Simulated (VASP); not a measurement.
# Zn4SeO3 (Pm-3m) in VASP: single point with PBE

Aim: the single point of Zn4SeO3 with PBE.

Everything below comes from runs of VASP 6.6.1. Logs are shortened: lines on timing, memory, paths and dates and some standing lists are left out, and cuts for length are marked.

### Step 1. The cell of the first run

It takes space group Pm-3m (No. 221, cubic). The conventional cell has a = 4.777 Å, b = 4.777 Å, c = 4.777 Å, α = 90.00°, β = 90.00°, γ = 90.00°. Within 3.2 Å of Zn (site symmetry 4/mmm) lie 2 Zn at 2.39 Å and 4 O at 2.39 Å. Within 3.2 Å of Zn (site symmetry m-3m) lie 6 Zn at 2.39 Å. Within 3.2 Å of Se (site symmetry m-3m) lie 6 O at 2.39 Å. Within 3.2 Å of O (site symmetry 4/mmm) lie 4 Zn at 2.39 Å and 2 Se at 2.39 Å.

The cell was generated, and may not be a known phase.

### Step 2. Single point, PBE

Input file INCAR:

```
ALGO = Normal
EDIFF = 1E-6
ENCUT = 600
GGA = PE
GGA_COMPAT = F
ISIF = 2
ISMEAR = 0
LASPH = T
LCHARG = T
LELF = T
LREAL = F
LVHAR = T
LWAVE = F
NBANDS = 46
NELM = 120
PREC = Accurate
SIGMA = 0.15
```

Input file KPOINTS:

```
k-points
0
Gamma
  3 3 3
```

Input file POSCAR:

```
Zn4SeO3
1.0
    4.7768142045      0.0000000000      0.0000000000
    0.0000000000      4.7768142045      0.0000000000
    0.0000000000      0.0000000000      4.7768142045
Zn Se O
4 1 3
Direct
    0.0000000000      0.5000000000      0.5000000000
    0.5000000000      0.0000000000      0.5000000000
    0.5000000000      0.5000000000      0.0000000000
    0.5000000000      0.5000000000      0.5000000000
    0.0000000000      0.0000000000      0.0000000000
    0.5000000000      0.0000000000      0.0000000000
    0.0000000000      0.5000000000      0.0000000000
    0.0000000000      0.0000000000      0.5000000000
```

Potentials or basis: VASP PAW PBE potentials, release 64 (Zn, Se, O).

Started as:

```bash
> cat potpaw_PBE.64/Zn/POTCAR potpaw_PBE.64/Se/POTCAR potpaw_PBE.64/O/POTCAR > POTCAR
> mpirun -np 1 vasp_std > vasp.out
```

OUTCAR:

```text
EDIFF = 1E-6
   ENCUT = 600
   GGA = PE
   ISIF = 2
   ISMEAR = 0
   LASPH = T
   LREAL = F
   NELM = 120
   PREC = Accurate

 ion  position               nearest neighbor table
   1  0.000  0.500  0.500-   4 2.39   7 2.39   8 2.39   7 2.39   8 2.39   4 2.39
   2  0.500  0.000  0.500-   4 2.39   6 2.39   8 2.39   6 2.39   4 2.39   8 2.39
   3  0.500  0.500  0.000-   4 2.39   6 2.39   7 2.39   4 2.39   6 2.39   7 2.39
   4  0.500  0.500  0.500-   1 2.39   2 2.39   3 2.39   3 2.39   2 2.39   1 2.39
   5  0.000  0.000  0.000-
   6  0.500  0.000  0.000-   2 2.39   3 2.39   2 2.39   3 2.39
   7  0.000  0.500  0.000-   1 2.39   3 2.39   1 2.39   3 2.39
   8  0.000  0.000  0.500-   1 2.39   2 2.39   1 2.39   2 2.39

  LATTYP: Found a simple cubic cell.
 ALAT       =     4.7768142045

  Lattice vectors:

 A1 = (   4.7768142045,   0.0000000000,   0.0000000000)
 A2 = (   0.0000000000,   4.7768142045,   0.0000000000)
 A3 = (   0.0000000000,   0.0000000000,   4.7768142045)

Analysis of symmetry for initial positions (statically):
=====================================================================
 Subroutine PRICEL returns:
 Original cell was already a primitive cell.

 Routine SETGRP: Setting up the symmetry group for a
 simple cubic supercell.

 Subroutine GETGRP returns: Found 48 space group operations
 (whereof 48 operations were pure point group operations)
 out of a pool of 48 trial point group operations.

The static configuration has the point symmetry O_h .

Analysis of symmetry for dynamics (positions and initial velocities):
=====================================================================
 Subroutine PRICEL returns:
 Original cell was already a primitive cell.

 Routine SETGRP: Setting up the symmetry group for a
 simple cubic supercell.

 Subroutine GETGRP returns: Found 48 space group operations
 (whereof 48 operations were pure point group operations)
 out of a pool of 48 trial point group operations.

The dynamic configuration has the point symmetry O_h .

 Subroutine INISYM returns: Found 48 space group operations
 (whereof 48 operations are pure point group operations),
 and found     1 'primitive' translations

----------------------------------------------------------------------------------------

                                     Primitive cell

  volume of cell :     108.9971

  direct lattice vectors                    reciprocal lattice vectors
     4.776814204  0.000000000  0.000000000     0.209344546  0.000000000  0.000000000
     0.000000000  4.776814204  0.000000000     0.000000000  0.209344546  0.000000000
     0.000000000  0.000000000  4.776814204     0.000000000  0.000000000  0.209344546

  length of vectors
     4.776814204  4.776814204  4.776814204     0.209344546  0.209344546  0.209344546

  position of ions in fractional coordinates (direct lattice)
     0.000000000  0.500000000  0.500000000
     0.500000000  0.000000000  0.500000000
     0.500000000  0.500000000  0.000000000
     0.500000000  0.500000000  0.500000000
     0.000000000  0.000000000  0.000000000
     0.500000000  0.000000000  0.000000000
     0.000000000  0.500000000  0.000000000
     0.000000000  0.000000000  0.500000000

  ion indices of the primitive-cell ions
   primitive index   ion index
                 1           1
                 2           2
                 3           3
                 4           4
                 5           5
                 6           6
                 7           7
                 8           8

----------------------------------------------------------------------------------------

 KPOINTS: k-points

Automatic generation of k-mesh.
 Grid dimensions read from file:
 generate k-points for:    3    3    3

 Generating k-lattice:

  Cartesian coordinates                     Fractional coordinates (reciprocal lattice)
     0.069781515  0.000000000  0.000000000     0.333333333  0.000000000  0.000000000
     0.000000000  0.069781515  0.000000000     0.000000000  0.333333333  0.000000000
     0.000000000  0.000000000  0.069781515     0.000000000  0.000000000  0.333333333

  Length of vectors
     0.069781515  0.069781515  0.069781515

  Shift w.r.t. Gamma in fractional coordinates (k-lattice)
     0.000000000  0.000000000  0.000000000

 Subroutine IBZKPT returns following result:
 ===========================================

 Found      4 irreducible k-points:

 Following reciprocal coordinates:
            Coordinates               Weight
  0.000000  0.000000  0.000000      1.000000
  0.333333  0.000000  0.000000      6.000000
  0.333333  0.333333  0.000000     12.000000
  0.333333  0.333333  0.333333      8.000000
   k-points           NKPTS =      4   k-points in BZ     NKDIM =      4   number of bands    NBANDS=     46
   number of dos      NEDOS =    301   number of ions     NIONS =      8
   total plane-waves  NPLWV =  64000
   dimension x,y,z NGX =    40 NGY =   40 NGZ =   40
   dimension x,y,z NGXF=    80 NGYF=   80 NGZF=   80
   ions per type =               4   1   3
   NGX,Y,Z   is equivalent  to a cutoff of  13.92, 13.92, 13.92 a.u.
   NGXF,Y,Z  is equivalent  to a cutoff of  27.84, 27.84, 27.84 a.u.
 SYSTEM =  unknown system
   PREC   = accura    normal or accurate (medium, high low for compatibility)
   ISTART =      0    job   : 0-new  1-cont  2-samecut
   ICHARG =      2    charge: 1-file 2-atom 10-const
   ISPIN  =      1    spin polarized calculation?
   LNONCOLLINEAR =      F non collinear calculations
   LSORBIT =      F    spin-orbit coupling
   LASPH  =      T    aspherical Exc in radial PAW
   ENCUT  =  600.0 eV  44.10 Ry    6.64 a.u.   9.54  9.54  9.54*2*pi/ulx,y,z
   NELM   =    120;   NELMIN=  2; NELMDL= -5     # of ELM steps
   EDIFF  = 0.1E-05   stopping-criterion for ELM
   LREAL  =      F    real-space projection
   EDIFFG = 0.1E-04   stopping-criterion for IOM
   NSW    =      0    number of steps for IOM
   IBRION =     -1    ionic relax: 0-MD 1-quasi-New 2-CG
   NFREE  =      0    steps in history (QN), initial steepest desc. (CG)
   ISIF   =      2    stress and relaxation
   ISYM   =      2    0-nonsym 1-usesym 2-fastsym
   POTIM  = 0.5000    time-step for ionic-motion
   TEBEG  =    0.0;   TEEND  =   0.0 temperature during run
   PSTRESS=    0.0 pullay stress
   NELECT =      72.0000    total number of electrons
   NUPDOWN=      -1.0000    fix difference up-down
   EMIN   =  10.00;   EMAX   =-10.00  energy-range for DOS
   EFERMI =   0.00;   METHOD = LEGACY
   ISMEAR =     0;   SIGMA  =   0.15  broadening in eV -4-tet -1-fermi 0-gaus
   EFERMI_NEDOS =   21; number of points for ismear=-14 and -15
   IALGO  =     38    algorithm
   IMIX   =      4    mixing-type and parameters
     AMIX     =   0.40;   BMIX     =  1.00
     AMIX_MAG =   1.60;   BMIX_MAG =  1.00
  volume/ion in A,a.u.               =      13.62        91.94
  Fermi-wavevector in a.u.,A,eV,Ry     =   1.425763  2.694301 27.657921  2.032800
  Thomas-Fermi vector in A             =   2.546112
   LORBIT       =      0    0 simple, 1 ext, 2 COOP (PROOUT), +10 PAW based schemes
   GGA     = PE    functional components
   LHFCALC =     F    Hartree Fock is set to
   AEXX    =    0.0000 exact exchange contribution
   IVDW    =     0    specifies the selected vdW correction
   LEPSILON=     F    determine dielectric tensor
   LRPA    =     F    only Hartree local field effects (RPA)
 non-spin polarized calculation
 Gauss-broadening in eV      SIGMA  =   0.15
  energy-cutoff  :      600.00
  volume of cell :      109.00
 maximum number of plane-waves:      3743
 NGX is ok and might be reduce to    40

 number of electron      71.9999968 magnetization

 Free energy of the ion-electron system (eV)
  ---------------------------------------------------
  ext. energy  EPLUGINS =         0.00000000
  ---------------------------------------------------
  free energy    TOTEN  =       -22.36078595 eV

  energy without entropy =      -22.31016013  energy(sigma->0) =      -22.33547304

 E-fermi :   3.2677     XC(G=0): -11.0923

 val. band max:        3.1588476647   @ k =   0.3333   0.3333   0.0000
 cond. band min:       3.3704769611   @ k =   0.3333   0.3333   0.0000
 fundamental gap:      0.2116292964
 Fermi energy:         3.2676709708

 k-point     1 :       0.0000    0.0000    0.0000
  band No.  band energies     occupation
      1     -15.6001      2.00000
      2     -14.5292      2.00000
      3     -14.5292      2.00000
      4      -9.0341      2.00000
      5      -5.4837      2.00000
      6      -5.4837      2.00000
[... 38 lines left out ...]
     45      10.1993      0.00000
     46      10.1993      0.00000

 k-point     2 :       0.3333    0.0000    0.0000
  band No.  band energies     occupation
      1     -15.3798      2.00000
      2     -14.6932      2.00000
      3     -14.5036      2.00000
      4      -9.4956      2.00000
      5      -5.4870      2.00000
      6      -5.4273      2.00000
[... 38 lines left out ...]
     45      10.7816      0.00000
     46      10.7816      0.00000

 k-point     3 :       0.3333    0.3333    0.0000
  band No.  band energies     occupation
      1     -15.1631      2.00000
      2     -14.6929      2.00000
      3     -14.6070      2.00000
      4      -9.9655      2.00000
      5      -5.4759      2.00000
      6      -5.1534      2.00000
[... 38 lines left out ...]
     45      10.3129      0.00000
     46      10.4109      0.00000

 k-point     4 :       0.3333    0.3333    0.3333
  band No.  band energies     occupation
      1     -14.9756      2.00000
      2     -14.6651      2.00000
      3     -14.6651      2.00000
      4     -10.4596      2.00000
      5      -5.1541      2.00000
      6      -5.1541      2.00000
[... 38 lines left out ...]
     45       9.1398      0.00000
     46      11.8815      0.00000

------------------------ aborting loop because EDIFF is reached ----------------------------------------

  FORCE on cell =-STRESS in cart. coord.  units (eV):
  Direction    XX          YY          ZZ          XY          YZ          ZX
  --------------------------------------------------------------------------------------
  -------------------------------------------------------------------------------------
  Total       -0.1980590     -0.1980590     -0.1980590      0.0000000     -0.0000000      0.0000000
  in kB       -2.9113215     -2.9113215     -2.9113215      0.0000000     -0.0000000      0.0000000
  external PRESSURE =      -2.9113215 kB  Pullay stress =       0.0000000 kB

 VOLUME and BASIS-vectors are now :
 -----------------------------------------------------------------------------
  energy-cutoff  :      600.00
  volume of cell :      109.00
      direct lattice vectors                 reciprocal lattice vectors
     4.776814204  0.000000000  0.000000000     0.209344546  0.000000000  0.000000000
     0.000000000  4.776814204  0.000000000     0.000000000  0.209344546  0.000000000
     0.000000000  0.000000000  4.776814204     0.000000000  0.000000000  0.209344546

 POSITION                                       TOTAL-FORCE (eV/Angst)
 -----------------------------------------------------------------------------------
      0.00000      2.38841      2.38841         0.000000      0.000000      0.000000
      2.38841      0.00000      2.38841         0.000000      0.000000      0.000000
      2.38841      2.38841      0.00000         0.000000      0.000000      0.000000
      2.38841      2.38841      2.38841         0.000000      0.000000      0.000000
      0.00000      0.00000      0.00000         0.000000      0.000000      0.000000
      2.38841      0.00000      0.00000         0.000000      0.000000      0.000000
      0.00000      2.38841      0.00000         0.000000      0.000000      0.000000
      0.00000      0.00000      2.38841         0.000000      0.000000      0.000000
 -----------------------------------------------------------------------------------
    total drift:                               -0.000000      0.000000     -0.000000

  FREE ENERGIE OF THE ION-ELECTRON SYSTEM (eV)
  ---------------------------------------------------
  free  energy   TOTEN  =       -22.3607859497 eV

  energy  without entropy=      -22.3101601305  energy(sigma->0) =      -22.33547304
```

Run time: 83 s. Hardware: 1 thread of Intel Xeon (Emerald Rapids), shared host; peak memory 0.25 GiB.

Results:

* Free energy: -22.3608 eV
* Pressure: -0.3 GPa
* Band gap on the k mesh: zero (bands 36 and 37 overlap by 0.86 eV)

Caveat: the k points lie up to 0.44 Å⁻¹ apart, too coarse for converged energies and pressures of a metal.

The gap in the log of VASP goes by the Fermi energy; the results here count the filled bands.